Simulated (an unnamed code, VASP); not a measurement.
# In3As in VASP and in the unnamed code

INCAR

```
PREC = Accurate ; ENCUT = 520
EDIFF = 1E-6 ; ISMEAR = 0
SIGMA = 0.1 ; LREAL = F
LASPH = T ; NELM = 80
ALGO = Fast ; ISIF = 2
LWAVE = F ; LCHARG = F
GGA = PS ; NBANDS = 30
```

KPOINTS

```
Automatic mesh
0
Gamma
  10 10 10
```

File POSCAR:

```
In3As
1.0
    4.6031474397      0.0000000000      0.0000000000
    0.0000000000      4.6031474397      0.0000000000
    0.0000000000      0.0000000000      4.6031474397
In As
3 1
Direct
    0.0000000000      0.5000000000      0.5000000000
    0.5000000000      0.0000000000      0.5000000000
    0.5000000000      0.5000000000      0.0000000000
    0.0000000000      0.0000000000      0.0000000000
```

Input for the unnamed code:

```yaml
crystal:
  lattice:
    - [4.6031474397, 0.0, 0.0]
    - [0.0, 4.6031474397, 0.0]
    - [0.0, 0.0, 4.6031474397]
  atoms:
    - { symbol: In, position: [0.0, 0.5, 0.5] }
    - { symbol: In, position: [0.5, 0.0, 0.5] }
    - { symbol: In, position: [0.5, 0.5, 0.0] }
    - { symbol: As, position: [0.0, 0.0, 0.0] }
basis:
  ecutwfc: 420
kpoints:
  mp_grid: { grid: [10, 10, 10] }
hamiltonian:
  xc: pbesol
scf:
  occupations: { method: gaussian, width: 0.1 }
output:
  forces: true
  stress: true
  eigenvalues: true
```

Alike in both runs: task single point; functional PBEsol; k mesh 10 × 10 × 10; occupations gaussian, width 0.1 eV; no spin polarisation.

|  | VASP | unnamed code |
| --- | --- | --- |
| version | VASP 6.6.1 | unnamed code |
| potentials or method | VASP PAW PBE potentials, release 64 (In_d, As), cutoff 520 eV | scalar-relativistic, plane waves, PAW |
| valence electrons in the cell | 44 | 54 |

The unnamed code gave:

| Item | Value |
| --- | --- |
| gap on the k mesh at the Fermi level (eV) | none |
| pressure (GPa) | -0.8 |

Q: Estimate VASP's values.

A: gap on the k mesh at the Fermi level (eV): none; pressure (GPa): -0.9.

VASP's potentials were made for PBE, not for PBEsol. A gap of «none» marks a metal or a gap that the smearing closes. VASP's potentials hold 44 valence electrons a cell and the unnamed code's 54, so a difference there can come from the potentials and not from the codes.

Run times:

- unnamed code: 17 s of wall time on 1 thread (processor not recorded), started by `dft run input.yaml --threads 1 --pin off --max-ram 1331MiB --backend cpu --events-out ev --progress --plain --runs-dir out`.

Each time is that of a single run on a shared host, so it is rough. A time includes anything else that the run computed. The unnamed code was a development build. These times show the scale of the cost.
